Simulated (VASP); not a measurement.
HgTe: single point with r2SCAN

Crystal: HgTe.

```xyz
6
Lattice="4.8073 0.0000 0.0000 -2.4036 4.1632 0.0000 0.0000 0.0000 9.8210" Properties=species:S:1:pos:R:3 pbc="T T T"
Hg    1.6603    2.8758    0.0000
Hg    1.4866    0.0000    6.5473
Hg   -0.7433    1.2874    3.2737
Te    1.2290    2.1287    4.9105
Te    2.3493    0.0000    1.6368
Te   -1.1746    2.0345    8.1841
```

This cell differs from its parent crystal: ratio of the length along z to the lengths across it x 0.92, volume and fractional coordinates fixed.

| Item | Value |
| --- | --- |
| Program | VASP 6.6.1 |
| Task | single point |
| Functional | r2SCAN |
| Potentials or basis | VASP PAW PBE potentials, release 64 (Hg, Te) |
| Cutoff | 550 eV |
| k mesh | 6 × 6 × 4 |
| Occupations | gaussian, width 0.05 eV |
| Spin | no spin polarisation |
| Dipole correction | no |
| Further INCAR settings | ALGO = Normal; EDIFF = 1e-06; NBANDS = 36 |

```yaml
Pressure: 0.6 GPa
Largest_force: 0.045 eV/Å
Band_gap_on_the_k_mesh: 1.01 eV
```

Forces on the atoms (eV/Å):
```
Hg  -0.008 -0.013  0.000
Hg   0.015  0.000  0.000
Hg  -0.008  0.013  0.000
Te   0.023  0.039  0.000
Te  -0.045  0.000  0.000
Te   0.023 -0.039  0.000
```

Stress tensor (GPa, compression positive):
```
0.08 0.00 0.00
0.00 0.08 0.00
0.00 0.00 1.61
```

Levels at points of the mesh, in eV from the valence-band top:
| k point | band 25 | band 26 | band 27 | band 28 | band 29 | band 30 |
| --- | --- | --- | --- | --- | --- | --- |
| (0.00, 0.00, 0.00) | -0.25 | -0.25 | 0.00 | 1.01 | 2.29 | 2.29 |
| (0.50, 0.00, 0.00) | -1.22 | -1.08 | -0.73 | 1.39 | 1.96 | 2.23 |
| (0.00, 0.00, 0.50) | -0.34 | -0.34 | -0.02 | 1.82 | 1.82 | 2.25 |
| (0.50, 0.00, 0.50) | -2.01 | -1.05 | -0.56 | 1.54 | 1.95 | 2.69 |

Run time: 17 min on 1 thread of Oxide Virtual Turin-like Processor, on a shared host, peak memory 0.43 GiB.

Caveat: the PAW data sets were made with another functional, which shifts forces and pressure a little; spin-orbit coupling is left out, which moves the levels of the heavy elements. A k mesh can miss the band edges.
